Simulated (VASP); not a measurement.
# Sn3Te (Pm-3m) in VASP: notebook

The runs below take Sn3Te through relaxation of cell and atoms, single point, with PBE+D3(BJ).

Program: VASP 6.6.1. These are calculated values, not measurements. Logs are shortened: lines on timing, memory, paths and dates and some standing lists are left out, and cuts for length are marked.

### Step 1. The cell of the first run

The structure is cubic, space group Pm-3m (No. 221). The conventional cell has a = 4.870 Å, b = 4.870 Å, c = 4.870 Å, α = 90.00°, β = 90.00°, γ = 90.00°. Te (site symmetry m-3m) has 12 Sn at 3.44 Å within 4.5 Å. Within 4.5 Å of Sn (site symmetry 4/mmm) lie 4 Te at 3.44 Å and 8 Sn at 3.44 Å.

### Step 2. Relaxation of cell and atoms, PBE+D3(BJ)

INCAR

```
PREC     = Accurate       # precision mode
ENCUT    = 500            # plane-wave cutoff, eV
EDIFF    = 1E-7           # SCF threshold, eV
ISMEAR   = 0              # smearing method
SIGMA    = 0.05           # smearing width, eV
LREAL    = False          # projectors in reciprocal space
LASPH    = True           # aspherical terms in the spheres
NELM     = 120            # most SCF steps
ALGO     = Normal         # electronic algorithm
ISIF     = 3              # what is computed and relaxed
LWAVE    = False          # write WAVECAR
LCHARG   = False          # write CHGCAR
GGA      = PE             # functional
IVDW     = 12             # dispersion correction
IBRION   = 2              # ionic algorithm
NSW      = 80             # ionic steps
EDIFFG   = -0.02          # ionic threshold
GGA_COMPAT= False        
NELMIN   = 4
```

KPOINTS

```
regular mesh
0
Gamma
  5 5 5
```

POSCAR

```
Sn3Te
1.0
    4.8700000000      0.0000000000      0.0000000000
    0.0000000000      4.8700000000      0.0000000000
    0.0000000000      0.0000000000      4.8700000000
Te Sn
1 3
Direct
    0.0000000000      0.0000000000      0.0000000000
    0.0000000000      0.5000000000      0.5000000000
    0.5000000000      0.0000000000      0.5000000000
    0.5000000000      0.5000000000      0.0000000000
```

Potentials or basis: VASP PAW PBE potentials, release 64 (Te, Sn_d).

Launch:

```console
$ cat potpaw_PBE.64/Te/POTCAR potpaw_PBE.64/Sn_d/POTCAR > POTCAR
$ mpirun -np 1 vasp_std > vasp.out
```

OUTCAR:

```text
PREC = Accurate
   ENCUT = 500
   EDIFF = 1E-7
   ISMEAR = 0
   LREAL = False
   LASPH = True
   NELM = 120
   ISIF = 3
   GGA = PE
   IVDW = 12
   IBRION = 2
   NSW = 80
   EDIFFG = -0.02
   NELMIN = 4
 IVDW          = 12

 ion  position               nearest neighbor table
   1  0.000  0.000  0.000-   2 3.44   3 3.44   4 3.44   2 3.44   3 3.44   2 3.44   4 3.44   2 3.44
                             3 3.44   4 3.44   3 3.44   4 3.44
   2  0.000  0.500  0.500-   1 3.44   3 3.44   4 3.44   1 3.44   4 3.44   1 3.44   3 3.44   1 3.44
                             3 3.44   4 3.44   4 3.44   3 3.44
   3  0.500  0.000  0.500-   1 3.44   2 3.44   4 3.44   1 3.44   4 3.44   2 3.44   4 3.44   4 3.44
                             1 3.44   2 3.44   1 3.44   2 3.44
   4  0.500  0.500  0.000-   1 3.44   2 3.44   3 3.44   2 3.44   3 3.44   1 3.44   3 3.44   3 3.44
                             1 3.44   2 3.44   2 3.44   1 3.44

  LATTYP: Found a simple cubic cell.
 ALAT       =     4.8700000000

  Lattice vectors:

 A1 = (   4.8700000000,   0.0000000000,   0.0000000000)
 A2 = (   0.0000000000,   4.8700000000,   0.0000000000)
 A3 = (   0.0000000000,   0.0000000000,   4.8700000000)

Analysis of symmetry for initial positions (statically):
=====================================================================
 Subroutine PRICEL returns:
 Original cell was already a primitive cell.

 Routine SETGRP: Setting up the symmetry group for a
 simple cubic supercell.

 Subroutine GETGRP returns: Found 48 space group operations
 (whereof 48 operations were pure point group operations)
 out of a pool of 48 trial point group operations.

The static configuration has the point symmetry O_h .

Analysis of symmetry for dynamics (positions and initial velocities):
=====================================================================
 Subroutine PRICEL returns:
 Original cell was already a primitive cell.

 Routine SETGRP: Setting up the symmetry group for a
 simple cubic supercell.

 Subroutine GETGRP returns: Found 48 space group operations
 (whereof 48 operations were pure point group operations)
 out of a pool of 48 trial point group operations.

The dynamic configuration has the point symmetry O_h .

 Subroutine INISYM returns: Found 48 space group operations
 (whereof 48 operations are pure point group operations),
 and found     1 'primitive' translations

----------------------------------------------------------------------------------------

                                     Primitive cell

  volume of cell :     115.5013

[... 55 lines left out ...]
  0.200000  0.200000  0.200000      8.000000
  0.400000  0.200000  0.200000     24.000000
  0.400000  0.400000  0.200000     24.000000
  0.400000  0.400000  0.400000      8.000000
   k-points           NKPTS =     10   k-points in BZ     NKDIM =     10   number of bands    NBANDS=     28
   number of dos      NEDOS =    301   number of ions     NIONS =      4
   total plane-waves  NPLWV =  46656
   dimension x,y,z NGX =    36 NGY =   36 NGZ =   36
   dimension x,y,z NGXF=    72 NGYF=   72 NGZF=   72
   ions per type =               1   3
   NGX,Y,Z   is equivalent  to a cutoff of  12.29, 12.29, 12.29 a.u.
   NGXF,Y,Z  is equivalent  to a cutoff of  24.58, 24.58, 24.58 a.u.
 SYSTEM =  unknown system
   PREC   = accura    normal or accurate (medium, high low for compatibility)
   ISTART =      0    job   : 0-new  1-cont  2-samecut
   ICHARG =      2    charge: 1-file 2-atom 10-const
   ISPIN  =      1    spin polarized calculation?
   LNONCOLLINEAR =      F non collinear calculations
   LSORBIT =      F    spin-orbit coupling
   LASPH  =      T    aspherical Exc in radial PAW
   ENCUT  =  500.0 eV  36.75 Ry    6.06 a.u.   8.88  8.88  8.88*2*pi/ulx,y,z
   NELM   =    120;   NELMIN=  4; NELMDL= -5     # of ELM steps
   EDIFF  = 0.1E-06   stopping-criterion for ELM
   LREAL  =      F    real-space projection
   EDIFFG = -.2E-01   stopping-criterion for IOM
   NSW    =     80    number of steps for IOM
   IBRION =      2    ionic relax: 0-MD 1-quasi-New 2-CG
   NFREE  =      1    steps in history (QN), initial steepest desc. (CG)
   ISIF   =      3    stress and relaxation
   ISYM   =      2    0-nonsym 1-usesym 2-fastsym
   POTIM  = 0.5000    time-step for ionic-motion
   TEBEG  =    0.0;   TEEND  =   0.0 temperature during run
   PSTRESS=    0.0 pullay stress
   NELECT =      48.0000    total number of electrons
   NUPDOWN=      -1.0000    fix difference up-down
   EMIN   =  10.00;   EMAX   =-10.00  energy-range for DOS
   EFERMI =   0.00;   METHOD = LEGACY
   ISMEAR =     0;   SIGMA  =   0.05  broadening in eV -4-tet -1-fermi 0-gaus
   EFERMI_NEDOS =   21; number of points for ismear=-14 and -15
   IALGO  =     38    algorithm
   IMIX   =      4    mixing-type and parameters
     AMIX     =   0.40;   BMIX     =  1.00
     AMIX_MAG =   1.60;   BMIX_MAG =  1.00
  volume/ion in A,a.u.               =      28.88       194.86
  Fermi-wavevector in a.u.,A,eV,Ry     =   1.221686  2.308652 20.306924  1.492517
  Thomas-Fermi vector in A             =   2.356860
   LORBIT       =      0    0 simple, 1 ext, 2 COOP (PROOUT), +10 PAW based schemes
   GGA     = PE    functional components
   LHFCALC =     F    Hartree Fock is set to
   AEXX    =    0.0000 exact exchange contribution
   IVDW    =    12    specifies the selected vdW correction
   LEPSILON=     F    determine dielectric tensor
   LRPA    =     F    only Hartree local field effects (RPA)
 conjugate gradient relaxation of ions
 non-spin polarized calculation
 Gauss-broadening in eV      SIGMA  =   0.05
  energy-cutoff  :      500.00
  volume of cell :      115.50
 maximum number of plane-waves:      2947
 NGX is ok and might be reduce to    36

--------------------------------------- Ionic step        1  -------------------------------------------

 number of electron      48.0000017 magnetization

 Free energy of the ion-electron system (eV)
  ---------------------------------------------------
  ext. energy  EPLUGINS =         0.00000000
  ---------------------------------------------------
  free energy    TOTEN  =       -14.23538466 eV

  energy without entropy =      -14.22734956  energy(sigma->0) =      -14.23136711

------------------------ aborting loop because EDIFF is reached ----------------------------------------

 Edisp (eV)   -1.58181

 E8    (eV) :    -0.7490
[... 75 lines left out ...]
--------------------------------------- Ionic step        3  -------------------------------------------

 number of electron      48.0000054 magnetization

 Free energy of the ion-electron system (eV)
  ---------------------------------------------------
  ext. energy  EPLUGINS =         0.00000000
  ---------------------------------------------------
  free energy    TOTEN  =       -14.19710102 eV

  energy without entropy =      -14.18539481  energy(sigma->0) =      -14.19124792

 E-fermi :   8.0139     XC(G=0): -10.2153

 val. band max:        8.0104542834   @ k =   0.4000   0.4000   0.0000
 cond. band min:       8.0215768599   @ k =   0.4000   0.2000   0.2000
 fundamental gap:      0.0111225765
 Fermi energy:         8.0138770431

 k-point     1 :       0.0000    0.0000    0.0000
  band No.  band energies     occupation
      1     -13.6701      2.00000
      2     -13.6701      2.00000
      3     -13.6701      2.00000
      4     -13.6486      2.00000
      5     -13.6486      2.00000
      6     -13.6255      2.00000
[... 334 lines left out ...]
  FREE ENERGIE OF THE ION-ELECTRON SYSTEM (eV)
  ---------------------------------------------------
  free  energy   TOTEN  =       -15.8362010669 eV

  energy  without entropy=      -15.8244948575  energy(sigma->0) =      -15.83034796

 reached required accuracy - stopping structural energy minimisation
```

Wall time 40 s (1 thread of Intel Xeon 8481C, shared host); peak memory 0.23 GiB.

Results:

| Quantity | Value |
| --- | --- |
| Free energy | -15.8362 eV |
| Relaxed volume | 27.86 Å³/atom |
| Relaxed cell | a = 4.812 Å, b = 4.812 Å, c = 4.812 Å, α = 90.00°, β = 90.00°, γ = 90.00° |
| Space group after relaxing (to 0.1 Å) | Pm-3m (No. 221) |
| Energy gained by relaxing | 4.8 meV/atom |
| Ionic steps | 3 |
| Pressure after relaxing | 0.0 GPa |
| Band gap on the k mesh | zero (bands 24 and 25 overlap by 2.17 eV) |
| Dispersion energy per atom | -0.410 eV |

Step by step:
```tsv
step	energy change (eV)	largest force (eV/Å)	pressure (GPa)	volume (Å³)
1	0.0000	0.0000	-1.47	115.50
2	-0.0189	0.0000	0.13	111.12
3	-0.0190	0.0000	0.00	111.45
```

Final structure:
```xyz
4
Lattice="4.8123 0.0000 0.0000 0.0000 4.8123 0.0000 0.0000 0.0000 4.8123" Properties=species:S:1:pos:R:3 pbc="T T T"
Te    0.0000    0.0000    0.0000
Sn    0.0000    2.4062    2.4062
Sn    2.4062    0.0000    2.4062
Sn    2.4062    2.4062    0.0000
```

Caveat: spin-orbit coupling is left out, which moves the levels of the heavy elements.

### Step 3. Single point, PBE+D3(BJ)

This run uses another cell than the first one, of 27.47 Å³/atom.

INCAR

```
  ALGO = Normal
  EDIFF = 1E-6
  ENCUT = 500
  GGA = PE
  GGA_COMPAT = False
  ISIF = 2
  ISMEAR = 0
  IVDW = 12
  LASPH = True
  LCHARG = False
  LREAL = False
  LWAVE = False
  NBANDS = 32
  NELM = 120
  PREC = Accurate
  SIGMA = 0.05
```

KPOINTS

```
k-points
0
Gamma
  5 5 5
```

POSCAR

```
Sn3Te
1.0
    4.7899338835      0.0000000000      0.0000000000
    0.0000000000      4.7899338835      0.0000000000
    0.0000000000      0.0000000000      4.7899338835
Te Sn
1 3
Direct
    0.0000000000      0.0000000000      0.0000000000
    0.0000000000      0.5000000000      0.5000000000
    0.5000000000      0.0000000000      0.5000000000
    0.5000000000      0.5000000000      0.0000000000
```

Potentials or basis: VASP PAW PBE potentials, release 64 (Te, Sn_d).

Launch:

```console
$ cat potpaw_PBE.64/Te/POTCAR potpaw_PBE.64/Sn_d/POTCAR > POTCAR
$ mpirun -np 1 vasp_std > vasp.out
```

OUTCAR:

```text
EDIFF = 1E-6
   ENCUT = 500
   GGA = PE
   ISIF = 2
   ISMEAR = 0
   IVDW = 12
   LASPH = True
   LREAL = False
   NELM = 120
   PREC = Accurate
 IVDW          = 12

 ion  position               nearest neighbor table
   1  0.000  0.000  0.000-   2 3.39   3 3.39   4 3.39   2 3.39   3 3.39   2 3.39   4 3.39   2 3.39
                             3 3.39   4 3.39   3 3.39   4 3.39
   2  0.000  0.500  0.500-   1 3.39   3 3.39   4 3.39   1 3.39   4 3.39   1 3.39   3 3.39   1 3.39
                             3 3.39   4 3.39   4 3.39   3 3.39
   3  0.500  0.000  0.500-   1 3.39   2 3.39   4 3.39   1 3.39   4 3.39   2 3.39   4 3.39   4 3.39
                             1 3.39   2 3.39   1 3.39   2 3.39
   4  0.500  0.500  0.000-   1 3.39   2 3.39   3 3.39   2 3.39   3 3.39   1 3.39   3 3.39   3 3.39
                             1 3.39   2 3.39   2 3.39   1 3.39

  LATTYP: Found a simple cubic cell.
 ALAT       =     4.7899338835

  Lattice vectors:

 A1 = (   4.7899338835,   0.0000000000,   0.0000000000)
 A2 = (   0.0000000000,   4.7899338835,   0.0000000000)
 A3 = (   0.0000000000,   0.0000000000,   4.7899338835)

Analysis of symmetry for initial positions (statically):
=====================================================================
 Subroutine PRICEL returns:
 Original cell was already a primitive cell.

 Routine SETGRP: Setting up the symmetry group for a
 simple cubic supercell.

 Subroutine GETGRP returns: Found 48 space group operations
 (whereof 48 operations were pure point group operations)
 out of a pool of 48 trial point group operations.

The static configuration has the point symmetry O_h .

Analysis of symmetry for dynamics (positions and initial velocities):
=====================================================================
 Subroutine PRICEL returns:
 Original cell was already a primitive cell.

 Routine SETGRP: Setting up the symmetry group for a
 simple cubic supercell.

[... 111 lines left out ...]
   IMIX   =      4    mixing-type and parameters
     AMIX     =   0.40;   BMIX     =  1.00
     AMIX_MAG =   1.60;   BMIX_MAG =  1.00
  volume/ion in A,a.u.               =      27.47       185.41
  Fermi-wavevector in a.u.,A,eV,Ry     =   1.242107  2.347242 20.991479  1.542830
  Thomas-Fermi vector in A             =   2.376476
   LORBIT       =      0    0 simple, 1 ext, 2 COOP (PROOUT), +10 PAW based schemes
   GGA     = PE    functional components
   LHFCALC =     F    Hartree Fock is set to
   AEXX    =    0.0000 exact exchange contribution
   IVDW    =    12    specifies the selected vdW correction
   LEPSILON=     F    determine dielectric tensor
   LRPA    =     F    only Hartree local field effects (RPA)
 non-spin polarized calculation
 Gauss-broadening in eV      SIGMA  =   0.05
  energy-cutoff  :      500.00
  volume of cell :      109.90
 maximum number of plane-waves:      2813
 NGX is ok and might be reduce to    36

 number of electron      48.0000048 magnetization

 Free energy of the ion-electron system (eV)
  ---------------------------------------------------
  ext. energy  EPLUGINS =         0.00000000
  ---------------------------------------------------
  free energy    TOTEN  =       -14.16950826 eV

  energy without entropy =      -14.15729032  energy(sigma->0) =      -14.16339929

 E-fermi :   8.1840     XC(G=0): -10.2807

 val. band max:        8.1660015230   @ k =   0.4000   0.4000   0.0000
 cond. band min:       8.2017136730   @ k =   0.4000   0.2000   0.2000
 fundamental gap:      0.0357121500
 Fermi energy:         8.1840263837

 k-point     1 :       0.0000    0.0000    0.0000
  band No.  band energies     occupation
      1     -13.5023      2.00000
      2     -13.5023      2.00000
      3     -13.5023      2.00000
      4     -13.4766      2.00000
      5     -13.4766      2.00000
      6     -13.4583      2.00000
[... 339 lines left out ...]
     31      13.6789      0.00000
     32      16.0740      0.00000

------------------------ aborting loop because EDIFF is reached ----------------------------------------

 Edisp (eV)   -1.66220

 E8    (eV) :    -0.7863

  FORCE on cell =-STRESS in cart. coord.  units (eV):
  Direction    XX          YY          ZZ          XY          YZ          ZX
  --------------------------------------------------------------------------------------
  -------------------------------------------------------------------------------------
  Total       0.40403     0.40403     0.40403     0.00000    -0.00000     0.00000
  in kB       5.89021     5.89021     5.89021     0.00000    -0.00000     0.00000
  external pressure =        5.89 kB  Pullay stress =        0.00 kB

 VOLUME and BASIS-vectors are now :
 -----------------------------------------------------------------------------
  energy-cutoff  :      500.00
  volume of cell :      109.90
      direct lattice vectors                 reciprocal lattice vectors
     4.789933883  0.000000000  0.000000000     0.208771149  0.000000000  0.000000000
     0.000000000  4.789933883  0.000000000     0.000000000  0.208771149  0.000000000
     0.000000000  0.000000000  4.789933883     0.000000000  0.000000000  0.208771149

 POSITION                                       TOTAL-FORCE (eV/Angst)
 -----------------------------------------------------------------------------------
      0.00000      0.00000      0.00000         0.000000      0.000000      0.000000
      0.00000      2.39497      2.39497         0.000000      0.000000      0.000000
      2.39497      0.00000      2.39497         0.000000      0.000000      0.000000
      2.39497      2.39497      0.00000         0.000000      0.000000      0.000000
 -----------------------------------------------------------------------------------
    total drift:                                0.000000      0.000000      0.000000

  FREE ENERGIE OF THE ION-ELECTRON SYSTEM (eV)
  ---------------------------------------------------
  free  energy   TOTEN  =       -15.8317121890 eV

  energy  without entropy=      -15.8194942504  energy(sigma->0) =      -15.82560322
```

stdout:

```text
POSCAR found type information on POSCAR TeSn
 POSCAR found :  2 types and       4 ions
 scaLAPACK will be used
 LDA part: xc-table for (Slater+PW92), standard interpolation
 POSCAR, INCAR and KPOINTS ok, starting setup
 FFT: planning ... GRIDC
 FFT: planning ... GRID_SOFT
 FFT: planning ... GRID
 WAVECAR not read
 entering main loop
```

It took 26 s on 1 thread of Intel Xeon 8481C, shared host; peak memory 0.22 GiB.

What came out:

- Free energy: -15.8317 eV
- Pressure: 0.6 GPa
- Band gap on the k mesh: zero (bands 24 and 25 overlap by 2.24 eV)
- Dispersion energy per atom: -0.416 eV

Caveat: spin-orbit coupling is left out, which moves the levels of the heavy elements.

The gap in the log of VASP goes by the Fermi energy; the results here count the filled bands.